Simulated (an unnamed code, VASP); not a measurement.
# Ru8N in VASP and in the unnamed code

INCAR

```
SYSTEM = Ru8N
PREC = Accurate ; ENCUT = 520
EDIFF = 1E-6 ; ISMEAR = 0
SIGMA = 0.1 ; LREAL = Auto
LASPH = .TRUE. ; NELM = 120
ALGO = Normal ; ISIF = 2
LWAVE = .FALSE. ; LCHARG = .FALSE.
LDIPOL = .TRUE. ; IDIPOL = 3
DIPOL = 0.5 0.5 0.319 ; GGA = PE
IVDW = 12 ; NBANDS = 148
GGA_COMPAT = .FALSE. ; NELMDL = -8
```

File KPOINTS:

```
regular mesh
0
G
  6 6 1
  0 0 0
```

Contents of POSCAR:

```
Ru8N
1.0
    5.3951895594      0.0000000000      0.0000000000
   -2.6975947797      4.6723712167      0.0000000000
    0.0000000000      0.0000000000     25.0383144398
Ru N
16 2
Direct
    0.3333333333      0.1666666667      0.1597551628
    0.3333333333      0.6666666667      0.1597551628
    0.8333333333      0.1666666667      0.1597551628
    0.8333333333      0.6666666667      0.1597551628
    0.1666666667      0.3333333333      0.2449409688
    0.1666666667      0.8333333333      0.2449409688
    0.6666666667      0.3333333333      0.2449409688
    0.6666666667      0.8333333333      0.2449409688
    0.3333333333      0.1666666667      0.3299719610
    0.3333333333      0.6666666667      0.3299719610
    0.8333333333      0.1666666667      0.3299719610
    0.8333333333      0.6666666667      0.3299719610
    0.1666666667      0.3333333333      0.4128997766
    0.1666666667      0.8333333333      0.4128997766
    0.6666666667      0.3333333333      0.4128997766
    0.6666666667      0.8333333333      0.4128997766
    0.3333333333      0.6666666667      0.5566794232
    0.3333333333      0.6666666667      0.6006120930
```

Input for the unnamed code:

```yaml
crystal:
  lattice:
    - [5.3951895594, 0.0, 0.0]
    - [-2.6975947797, 4.6723712167, 0.0]
    - [0.0, 0.0, 25.0383144398]
  atoms:
    - { symbol: Ru, position: [0.3333333333, 0.1666666667, 0.1597551628] }
    - { symbol: Ru, position: [0.3333333333, 0.6666666667, 0.1597551628] }
    - { symbol: Ru, position: [0.8333333333, 0.1666666667, 0.1597551628] }
    - { symbol: Ru, position: [0.8333333333, 0.6666666667, 0.1597551628] }
    - { symbol: Ru, position: [0.1666666667, 0.3333333333, 0.2449409688] }
    - { symbol: Ru, position: [0.1666666667, 0.8333333333, 0.2449409688] }
    - { symbol: Ru, position: [0.6666666667, 0.3333333333, 0.2449409688] }
    - { symbol: Ru, position: [0.6666666667, 0.8333333333, 0.2449409688] }
    - { symbol: Ru, position: [0.3333333333, 0.1666666667, 0.329971961] }
    - { symbol: Ru, position: [0.3333333333, 0.6666666667, 0.329971961] }
    - { symbol: Ru, position: [0.8333333333, 0.1666666667, 0.329971961] }
    - { symbol: Ru, position: [0.8333333333, 0.6666666667, 0.329971961] }
    - { symbol: Ru, position: [0.1666666667, 0.3333333333, 0.4128997766] }
    - { symbol: Ru, position: [0.1666666667, 0.8333333333, 0.4128997766] }
    - { symbol: Ru, position: [0.6666666667, 0.3333333333, 0.4128997766] }
    - { symbol: Ru, position: [0.6666666667, 0.8333333333, 0.4128997766] }
    - { symbol: "N", position: [0.3333333333, 0.6666666667, 0.5566794232] }
    - { symbol: "N", position: [0.3333333333, 0.6666666667, 0.600612093] }
basis:
  ecutwfc: 420
kpoints:
  mp_grid: { grid: [6, 6, 1] }
hamiltonian:
  xc: pbe
  dispersion: d3bj
scf:
  occupations: { method: gaussian, width: 0.1 }
output:
  forces: true
  eigenvalues: true
efield:
  axis: 3
  dipole_correction: true
  ramp_width: 0.04
```

Alike in both runs: task single point; functional PBE; dispersion D3(BJ); k mesh 6 × 6 × 1; occupations gaussian, width 0.1 eV; no spin polarisation.

```csv
,VASP,unnamed code
version,VASP 6.6.1,unnamed code
potentials or method,"VASP PAW PBE potentials, release 64 (Ru_sv, N)","scalar-relativistic, plane waves, PAW"
plane-wave cutoff (eV),520,420
valence electrons in the cell,266,266
```

The unnamed code gave:

* gap on the k mesh at the Fermi level (eV): none
* rms of the force components (eV/Å): 0.211

Task: Estimate VASP's values.

Result: gap on the k mesh at the Fermi level (eV): none; rms of the force components (eV/Å): 0.458.

Atom by atom the forces differ by 0.345 eV/Å (rms over components). A gap of «none» marks a metal or a gap that the smearing closes. One of these differences is far larger than is usual between the two programs; its cause wasn't traced.

Noted on VASP's run: the standard files for N, O and F lose accuracy on very short bonds.

Cost of the runs:

|  | VASP | unnamed code |
| --- | --- | --- |
| wall time | not given | 24 s |
| run on | 1 core | 4 threads |
| processor | Intel Xeon Platinum 8488C (Sapphire Rapids) | Arm Neoverse V1 |
| launch command | `mpirun -np 1 vasp_std > vasp.out` | `dft run input.yaml --threads 4 --pin off --max-ram 12288MiB --backend cpu --events-out ev --progress --plain --runs-dir out` |

Each run was timed once on a host shared with other jobs, which can slow it. A time includes anything else that the run computed. The unnamed code was a development build.
